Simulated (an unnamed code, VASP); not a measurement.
**One calculation of AlN, two programs**

INCAR

```
SYSTEM = AlN
PREC = Accurate
ENCUT = 520
EDIFF = 1E-6
ISMEAR = 0
SIGMA = 0.05
LREAL = .FALSE.
LASPH = .TRUE.
NELM = 100
ALGO = Normal
ISIF = 2
LWAVE = .FALSE.
LCHARG = .TRUE.
GGA = PE
LELF = .TRUE.
LVHAR = .TRUE.
NBANDS = 36
```

File KPOINTS:

```
Automatic mesh
0
G
  5 7 3
  0 0 0
```

The input POSCAR:

```
AlN
1.0
    4.4031742006      0.0000000000      0.0000000000
    0.0000000000      2.2015871003     -2.2015871003
    0.0000000000      7.6654214727      7.6654214727
Al N
6 6
Direct
    0.0000000000      0.0000000000      0.2153932764
    0.5000000000      0.5000000000      0.3589983676
    0.0000000000      0.0000000000      0.5026034589
    0.5000000000      0.5000000000      0.6462085502
    0.0000000000      0.0000000000      0.7898136414
    0.5000000000      0.5000000000      0.0717881851
    0.7500000000      0.0000000000      0.3589983676
    0.2500000000      0.5000000000      0.5026034589
    0.7500000000      0.0000000000      0.6462085502
    0.2500000000      0.5000000000      0.7898136414
    0.7500000000      0.0000000000      0.0717881851
    0.2500000000      0.5000000000      0.2153932764
```

Input for the unnamed code:

```yaml
crystal:
  lattice:
    - [4.4031742006, 0.0, 0.0]
    - [0.0, 2.2015871003, -2.2015871003]
    - [0.0, 7.6654214727, 7.6654214727]
  atoms:
    - { symbol: Al, position: [0.0, 0.0, 0.2153932764] }
    - { symbol: Al, position: [0.5, 0.5, 0.3589983676] }
    - { symbol: Al, position: [0.0, 0.0, 0.5026034589] }
    - { symbol: Al, position: [0.5, 0.5, 0.6462085502] }
    - { symbol: Al, position: [0.0, 0.0, 0.7898136414] }
    - { symbol: Al, position: [0.5, 0.5, 0.0717881851] }
    - { symbol: "N", position: [0.75, 0.0, 0.3589983676] }
    - { symbol: "N", position: [0.25, 0.5, 0.5026034589] }
    - { symbol: "N", position: [0.75, 0.0, 0.6462085502] }
    - { symbol: "N", position: [0.25, 0.5, 0.7898136414] }
    - { symbol: "N", position: [0.75, 0.0, 0.0717881851] }
    - { symbol: "N", position: [0.25, 0.5, 0.2153932764] }
basis:
  ecutwfc: 420
kpoints:
  mp_grid: { grid: [5, 7, 3] }
hamiltonian:
  xc: pbe
scf:
  occupations: { method: gaussian, width: 0.05 }
output:
  forces: true
  stress: true
  eigenvalues: true
```

Alike in both runs: task single point; functional PBE; k mesh 5 × 7 × 3; occupations gaussian, width 0.05 eV; no spin polarisation.

```csv
,VASP,unnamed code
version,VASP 6.6.1,unnamed code
potentials or method,"VASP PAW PBE potentials, release 64 (Al, N)","scalar-relativistic, plane waves, PAW"
plane-wave cutoff (eV),520,420
valence electrons in the cell,48,48
```

```tsv
	VASP	unnamed code	unnamed code less VASP
gap on the k mesh at the Fermi level (eV)	1.82	1.83	+0.002
least direct gap on the mesh (eV)	1.94	1.94	+0.003
pressure (GPa)	-5.6	-5.4	+0.19
traceless stress, the component that is largest in VASP (GPa)	-2.95	-2.91	+0.034
rms of the force components (eV/Å)	0.675	0.674	-0.0009
```

Atom by atom the forces differ by 0.003 eV/Å (rms over components). With one functional, cell and mesh, what is left measures potentials, basis and numerics.

Cost of the runs:

- unnamed code: 4.9 s of wall time on 2 threads of an Arm Neoverse V2, started by `dft run input.yaml --threads 2 --pin off --max-ram 5120MiB --backend cpu --events-out ev --progress --plain --runs-dir out`.

Each run was timed once on a host shared with other jobs, which can slow it. A run may also have computed things that aren't shown. The unnamed code was a development build. These times show the scale of the cost.
